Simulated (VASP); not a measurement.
# Al3C in VASP: notebook, part 2 of 2

VASP 6.6.1.

## Step 3: Single point, PBE

INCAR

```
SYSTEM = Al3C
PREC = Accurate
ENCUT = 520
EDIFF = 1E-6
ISMEAR = 0
SIGMA = 0.1
LREAL = .False.
LASPH = .True.
NELM = 120
ALGO = Normal
ISIF = 2
LWAVE = .False.
LCHARG = .False.
LDIPOL = .True.
IDIPOL = 3
DIPOL = 0.5 0.5 0.360
GGA = PE
NBANDS = 14
GGA_COMPAT = .False.
NELMDL = -8
```

KPOINTS

```
Automatic mesh
0
Gamma
  9 9 1
  0 0 0
```

POSCAR

```
Al3C
1.0
    2.8567582918      0.0000000000      0.0000000000
    0.0000000000      2.8567582918      0.0000000000
    0.0000000000      0.0000000000     19.6746954317
Al C
3 1
Direct
    0.5000000000      0.5000000000      0.2033068321
    0.0000000000      0.0000000000      0.3092728609
    0.5000000000      0.5000000000      0.4154928578
    0.5000000000      0.6666666667      0.5115218673
```

Potentials or basis: VASP PAW PBE potentials, release 64 (Al, C).

The run is started by

```
$ cat potpaw_PBE.64/Al/POTCAR potpaw_PBE.64/C/POTCAR > POTCAR
$ mpirun -np 1 vasp_std > vasp.out
```

OUTCAR:

```text
SYSTEM = Al3C
   PREC = Accurate
   ENCUT = 520
   EDIFF = 1E-6
   ISMEAR = 0
   LREAL = .False.
   LASPH = .True.
   NELM = 120
   ISIF = 2
   GGA = PE
   NELMDL = -8

 ion  position               nearest neighbor table
   1  0.500  0.500  0.203-   2 2.90   2 2.90   2 2.90   2 2.90
   2  0.000  0.000  0.309-   1 2.90   1 2.90   1 2.90   1 2.90   3 2.91   3 2.91   3 2.91   3 2.91

   3  0.500  0.500  0.415-   4 1.95   2 2.91   2 2.91   2 2.91   2 2.91
   4  0.500  0.667  0.512-   3 1.95

  LATTYP: Found a simple tetragonal cell.
 ALAT       =     2.8567582918
 C/A-ratio  =     6.8870703861

  Lattice vectors:

 A1 = (   2.8567582918,   0.0000000000,   0.0000000000)
 A2 = (   0.0000000000,   2.8567582918,   0.0000000000)
 A3 = (   0.0000000000,   0.0000000000,  19.6746954317)

Analysis of symmetry for initial positions (statically):
=====================================================================
 Subroutine PRICEL returns:
 Original cell was already a primitive cell.

 Routine SETGRP: Setting up the symmetry group for a
 simple tetragonal supercell.

 Subroutine GETGRP returns: Found  2 space group operations
 (whereof  2 operations were pure point group operations)
 out of a pool of 16 trial point group operations.

The static configuration has the point symmetry C_1h.

Analysis of symmetry for dynamics (positions and initial velocities):
=====================================================================
 Subroutine PRICEL returns:
 Original cell was already a primitive cell.

 Routine SETGRP: Setting up the symmetry group for a
 simple tetragonal supercell.

 Subroutine GETGRP returns: Found  2 space group operations
 (whereof  2 operations were pure point group operations)
 out of a pool of 16 trial point group operations.

The dynamic configuration has the point symmetry C_1h.

 Subroutine INISYM returns: Found  2 space group operations
 (whereof  2 operations are pure point group operations),
 and found     1 'primitive' translations

----------------------------------------------------------------------------------------

                                     Primitive cell

  volume of cell :     160.5665

  direct lattice vectors                    reciprocal lattice vectors
     2.856758292  0.000000000  0.000000000     0.350047116  0.000000000  0.000000000
     0.000000000  2.856758292  0.000000000     0.000000000  0.350047116  0.000000000
     0.000000000  0.000000000 19.674695432     0.000000000  0.000000000  0.050826708

  length of vectors
     2.856758292  2.856758292 19.674695432     0.350047116  0.350047116  0.050826708

  position of ions in fractional coordinates (direct lattice)
     0.500000000  0.500000000  0.203306832
     0.000000000  0.000000000  0.309272861
     0.500000000  0.500000000  0.415492858
     0.500000000  0.666666667  0.511521867

  ion indices of the primitive-cell ions
   primitive index   ion index
                 1           1
                 2           2
                 3           3
                 4           4

----------------------------------------------------------------------------------------

 KPOINTS: Automatic mesh

Automatic generation of k-mesh.
 Grid dimensions read from file:
 generate k-points for:    9    9    1

 Generating k-lattice:
[... 53 lines left out ...]
   ISTART =      0    job   : 0-new  1-cont  2-samecut
   ICHARG =      2    charge: 1-file 2-atom 10-const
   ISPIN  =      1    spin polarized calculation?
   LNONCOLLINEAR =      F non collinear calculations
   LSORBIT =      F    spin-orbit coupling
   LASPH  =      T    aspherical Exc in radial PAW
   ENCUT  =  520.0 eV  38.22 Ry    6.18 a.u.   5.31  5.31 36.58*2*pi/ulx,y,z
   NELM   =    120;   NELMIN=  2; NELMDL= -8     # of ELM steps
   EDIFF  = 0.1E-05   stopping-criterion for ELM
   LREAL  =      F    real-space projection
   EDIFFG = 0.1E-04   stopping-criterion for IOM
   NSW    =      0    number of steps for IOM
   IBRION =     -1    ionic relax: 0-MD 1-quasi-New 2-CG
   NFREE  =      0    steps in history (QN), initial steepest desc. (CG)
   ISIF   =      2    stress and relaxation
   ISYM   =      2    0-nonsym 1-usesym 2-fastsym
   POTIM  = 0.5000    time-step for ionic-motion
   TEBEG  =    0.0;   TEEND  =   0.0 temperature during run
   PSTRESS=    0.0 pullay stress
   NELECT =      13.0000    total number of electrons
   NUPDOWN=      -1.0000    fix difference up-down
   EMIN   =  10.00;   EMAX   =-10.00  energy-range for DOS
   EFERMI =   0.00;   METHOD = LEGACY
   ISMEAR =     0;   SIGMA  =   0.10  broadening in eV -4-tet -1-fermi 0-gaus
   EFERMI_NEDOS =   21; number of points for ismear=-14 and -15
   IALGO  =     38    algorithm
   IMIX   =      4    mixing-type and parameters
     AMIX     =   0.40;   BMIX     =  1.00
     AMIX_MAG =   1.60;   BMIX_MAG =  1.00
  volume/ion in A,a.u.               =      40.14       270.89
  Fermi-wavevector in a.u.,A,eV,Ry     =   0.708224  1.338350  6.824437  0.501582
  Thomas-Fermi vector in A             =   1.794483
   LORBIT       =      0    0 simple, 1 ext, 2 COOP (PROOUT), +10 PAW based schemes
   GGA     = PE    functional components
   LHFCALC =     F    Hartree Fock is set to
   AEXX    =    0.0000 exact exchange contribution
   IVDW    =     0    specifies the selected vdW correction
   LEPSILON=     F    determine dielectric tensor
   LRPA    =     F    only Hartree local field effects (RPA)
 non-spin polarized calculation
 Gauss-broadening in eV      SIGMA  =   0.10
  energy-cutoff  :      520.00
  volume of cell :      160.57
 maximum number of plane-waves:      4361
 NGX is ok and might be reduce to    24

 number of electron      13.0000001 magnetization

 dipolmoment           0.000000      0.000000      0.138870 electrons x Angstroem

 Free energy of the ion-electron system (eV)
  ---------------------------------------------------
  ext. energy  EPLUGINS =         0.00000000
  ---------------------------------------------------
  free energy    TOTEN  =       -14.61574765 eV

  energy without entropy =      -14.60626050  energy(sigma->0) =      -14.61100407

 E-fermi :  -0.9333     XC(G=0):  -4.8525

 val. band max:       -0.9490233838   @ k =  -0.2222   0.3333   0.0000
 cond. band min:      -0.8483165407   @ k =   0.2222   0.2222   0.0000
 fundamental gap:      0.1007068432
 Fermi energy:        -0.9333457473

 k-point     1 :       0.0000    0.0000    0.0000
  band No.  band energies     occupation
      1     -11.8518      2.00000
      2     -10.8665      2.00000
      3      -8.5722      2.00000
      4      -5.2286      2.00000
      5      -2.7487      2.00000
      6       0.0767      0.00000
      7       1.5222      0.00000
      8       1.5358      0.00000
      9       2.7214      0.00000
     10       4.3144      0.00000
     11       5.1461      0.00000
     12       5.4507      0.00000
     13       5.4787      0.00000
     14       5.7891      0.00000
[... 377 lines left out ...]
      1      -8.9941      2.00000
      2      -5.7306      2.00000
      3      -3.9694      2.00000
      4      -3.6366      2.00000
      5      -2.5596      2.00000
      6      -1.5641      2.00000
      7      -1.1557      1.99833
      8      -0.7709      0.02163
      9       0.2509      0.00000
     10       0.6870      0.00000
     11       1.9535      0.00000
     12       2.1603      0.00000
     13       2.5568      0.00000
     14       3.8446      0.00000

 [... further k-points ...]

------------------------ aborting loop because EDIFF is reached ----------------------------------------

 vacuum level on the upper side and lower side of the slab       (xc-potential included)         1.486        -1.509

  FORCE on cell =-STRESS in cart. coord.  units (eV):
  Direction    XX          YY          ZZ          XY          YZ          ZX
  --------------------------------------------------------------------------------------
  -------------------------------------------------------------------------------------
  Total       -3.1215219     -3.3586798     -0.1506662      0.0000000      0.6755186      0.0000000
  in kB      -31.1474112    -33.5138387     -1.5033888      0.0000000      6.7405120      0.0000000
  external PRESSURE =     -22.0548796 kB  Pullay stress =       0.0000000 kB

 VOLUME and BASIS-vectors are now :
 -----------------------------------------------------------------------------
  energy-cutoff  :      520.00
  volume of cell :      160.57
      direct lattice vectors                 reciprocal lattice vectors
     2.856758292  0.000000000  0.000000000     0.350047116  0.000000000  0.000000000
     0.000000000  2.856758292  0.000000000     0.000000000  0.350047116  0.000000000
     0.000000000  0.000000000 19.674695432     0.000000000  0.000000000  0.050826708

 POSITION                                       TOTAL-FORCE (eV/Angst)
 -----------------------------------------------------------------------------------
      1.42838      1.42838      4.00000         0.000000      0.026155      0.000530
      0.00000      0.00000      6.08485         0.000000      0.054808      0.082263
      1.42838      1.42838      8.17470         0.000000     -0.556987     -0.093504
      1.42838      1.90451     10.06404         0.000000      0.476024      0.010711
 -----------------------------------------------------------------------------------
    total drift:                                0.000000     -0.000085     -0.000074

  FREE ENERGIE OF THE ION-ELECTRON SYSTEM (eV)
  ---------------------------------------------------
  free  energy   TOTEN  =       -14.6157476473 eV

  energy  without entropy=      -14.6062604992  energy(sigma->0) =      -14.61100407

 vacuum level on the upper side and lower side of the slab         6.325         3.245
```

stdout:

```text
POSCAR found type information on POSCAR AlC
 POSCAR found :  2 types and       4 ions
 scaLAPACK will be used
 LDA part: xc-table for (Slater+PW92), standard interpolation
 POSCAR, INCAR and KPOINTS ok, starting setup
 FFT: planning ... GRIDC
 FFT: planning ... GRID_SOFT
 FFT: planning ... GRID
 WAVECAR not read
 entering main loop
```

Wall time 92 s (1 thread of Intel Xeon 8481C, shared host); peak memory 0.29 GiB.

Results:

- Free energy: -14.6157 eV
- Largest force: 0.565 eV/Å
- Band gap on the k mesh: zero (an odd number of electrons rules out a gap without spin polarisation)

Forces on the atoms (eV/Å):
```
Al   0.000  0.026  0.001
Al   0.000  0.055  0.082
Al   0.000 -0.557 -0.094
C    0.000  0.476  0.011
```

The gap in the log of VASP goes by the Fermi energy; the results here count the filled bands.